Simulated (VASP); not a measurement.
PbSe2: single point with PBE

PbSe2:

```xyz
3
Lattice="2.0371 1.1761 5.6552 -2.0371 1.1761 5.6552 0.0000 -2.3523 5.6552" Properties=species:S:1:pos:R:3 pbc="T T T"
Pb    0.0000    0.0000    0.0000
Se    0.0000    0.0000    3.9160
Se    0.0000    0.0000   13.0497
```

```json
{
  "Program": "VASP 6.6.1",
  "Task": "single point",
  "Functional": "PBE",
  "Potentials or basis": "VASP PAW PBE potentials, release 64 (Pb_d, Se)",
  "Cutoff": "500 eV",
  "k mesh": "10 × 10 × 10",
  "Occupations": "gaussian, width 0.05 eV",
  "Spin": "no spin polarisation",
  "Dipole correction": "no",
  "Further INCAR settings": "ALGO = Normal; EDIFF = 1e-06; NBANDS = 20"
}
```

| Item | Value |
| --- | --- |
| Pressure | 0.9 GPa |
| Largest force | 0.012 eV/Å |
| Band gap on the k mesh | zero (bands 13 and 14 overlap by 0.78 eV) |

Forces in eV/Å, atoms in the order of the input:
```
Pb   0.000  0.000  0.000
Se   0.000  0.000 -0.012
Se   0.000  0.000  0.012
```

Levels at points of the mesh, in eV from the Fermi level:
| k point | band 11 | band 12 | band 13 | band 14 | band 15 | band 16 |
| --- | --- | --- | --- | --- | --- | --- |
| (0.00, 0.00, 0.00) | -0.93 | -0.65 | -0.54 | -0.54 | 3.24 | 3.81 |
| (0.50, 0.00, 0.00) | -2.40 | -1.72 | -1.71 | 0.78 | 3.25 | 5.32 |
| (0.50, 0.50, 0.00) | -1.63 | -1.39 | 0.00 | 0.13 | 2.75 | 4.00 |
| (0.50, 0.50, 0.50) | -1.46 | -0.18 | -0.18 | 1.83 | 2.68 | 4.21 |

Run time: 8.8 min on 1 thread of Intel Xeon 8259CL, with other jobs on the host, peak memory 0.44 GiB.

Caveat: semilocal functionals underestimate gaps, so a narrow gap can read as zero; spin-orbit coupling is left out, which moves the levels of the heavy elements.
